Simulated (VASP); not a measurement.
B2P3, 10 atoms in the cell. The structure is trigonal, space group P3m1 (No. 156). Conventional cell: a = 3.261 Å, b = 3.261 Å, c = 13.666 Å, α = 90.00°, β = 90.00°, γ = 120.00°. Within 2.6 Å of B (site symmetry 3m) lie 4 P at 1.97 to 1.99 Å. Within 2.6 Å of B (site symmetry 3m) lie 4 P at 1.97 to 2.00 Å. B (site symmetry 3m) has 4 P at 1.97 to 1.99 Å within 2.6 Å. B (site symmetry 3m) has 4 P at 1.97 to 1.99 Å within 2.6 Å. Within 2.6 Å of P (site symmetry 3m) lie 1 B at 1.97 Å and 3 P at 2.22 Å. Within 2.6 Å of P (site symmetry 3m) lie 4 B at 1.97 to 1.99 Å. Within 2.6 Å of P (site symmetry 3m) lie 4 B at 1.97 to 1.99 Å. Within 2.6 Å of P (site symmetry 3m) lie 4 B at 1.97 to 1.99 Å. 

```yaml
Program: VASP 6.6.1
Task: vibrations by perturbation theory
Functional: PBE
Potentials_or_basis: VASP PAW PBE potentials, release 64 (B, P)
Cutoff: 520 eV
k_mesh: 12 × 12 × 4
Occupations: gaussian, width 0.1 eV
Spin: no spin polarisation
Dipole_correction: no
Further_INCAR_settings: ALGO = Normal; EDIFF = 1e-08; NBANDS = 32; IBRION = 8; NSW = 1
```

Potentials or basis: VASP PAW PBE potentials, release 64 (B, P).

Run with:

```sh
$ cat potpaw_PBE.64/B/POTCAR potpaw_PBE.64/P/POTCAR > POTCAR
$ mpirun -np 4 vasp_std > vasp.out
```

Hardware: 4 MPI ranks on Intel(R) Xeon(R) 6975P-C (Granite Rapids), on a shared host.

Estimate the wall time of this run.

It took 41 min on 4 MPI ranks on Intel(R) Xeon(R) 6975P-C (Granite Rapids) (shared host), peak memory 1.9 GiB a rank. Counts: scf iterations 263, k points 69.
